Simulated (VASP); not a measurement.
Wanted: the native input for a VASP 6.6.1 run.

```yaml
Task: single point
Functional: PBE
Dispersion: D3(BJ)
Potentials_or_basis: VASP PAW PBE potentials, release 64 (Cr_pv, O)
Cutoff: 520 eV
k_mesh: 6 × 6 × 4
Occupations: gaussian, width 0.1 eV
Spin: collinear spin, ferromagnetic start
Starting_moments: "[3.0, 0.0, 0.0] μB"
Dipole_correction: no
Further_INCAR_settings: ALGO = Fast; EDIFF = 1e-06; NBANDS = 23
```

The structure of CrO2 lies in POSCAR:

```
CrO2
1.0
    2.8905000000      0.0000000000      0.0000000000
   -1.4452500000      2.5032464300      0.0000000000
    0.0000000000      0.0000000000      4.6172468900
Cr O
1 2
Direct
    0.0000000000      0.0000000000      0.0000000000
    0.3333333300      0.6666666700      0.7421429900
    0.6666666700      0.3333333300      0.2578570100
```

These files were run (other wordings do the same):

INCAR

```
SYSTEM = CrO2
PREC     = Accurate       ! precision mode
ENCUT    = 520            ! plane-wave cutoff, eV
EDIFF    = 1E-6           ! SCF threshold, eV
ISMEAR   = 0              ! smearing method
SIGMA    = 0.1            ! smearing width, eV
LREAL    = .FALSE.        ! projectors in reciprocal space
LASPH    = .TRUE.         ! aspherical terms in the spheres
NELM     = 150            ! most SCF steps
ALGO     = Fast           ! electronic algorithm
ISIF     = 2              ! what is computed and relaxed
LWAVE    = .FALSE.        ! write WAVECAR
LCHARG   = .FALSE.        ! write CHGCAR
ISPIN    = 2              ! spin polarisation
MAGMOM   = 3 0 0          ! initial moments
LORBIT   = 11             ! projections on sites
LMAXMIX  = 4              ! l up to which the mixer works
GGA      = PE             ! functional
IVDW     = 12             ! dispersion correction
NBANDS   = 23             ! bands
```

KPOINTS

```
Automatic mesh
0
G
  6 6 4
  0 0 0
```

Potentials or basis: VASP PAW PBE potentials, release 64 (Cr_pv, O).

Launch:

```sh
$ cat potpaw_PBE.64/Cr_pv/POTCAR potpaw_PBE.64/O/POTCAR > POTCAR
$ mpirun -np 1 vasp_std > vasp.out
```

It gave:

* Pressure: -26.1 GPa
* Largest force: 3.605 eV/Å
* Band gap on the k mesh: zero (filled and empty bands overlap)
* Net moment: 2.00 μB per cell
* Site moments: Cr +2.14; O -0.10 μB
* Valence electrons inside the program's atomic spheres: Cr 10.54; O 4.88
* Dispersion energy per atom: -0.157 eV

Caveat: the k points lie up to 0.42 Å⁻¹ apart; an empty level that is flat over the whole mesh can mark a ghost state of the potentials, or a narrow d or f band; a cell with one magnetic atom can't hold antiferromagnetic order, which such compounds often take; semilocal functionals often make such compounds metallic where correlation or magnetic order opens a gap, which also shifts bond lengths; forces of over 1 eV/Å act on the atoms, so gaps and moduli don't describe the material at rest.

It took 61 s on 1 thread of Oxide Virtual Turin-like Processor (shared host), peak memory 0.16 GiB.
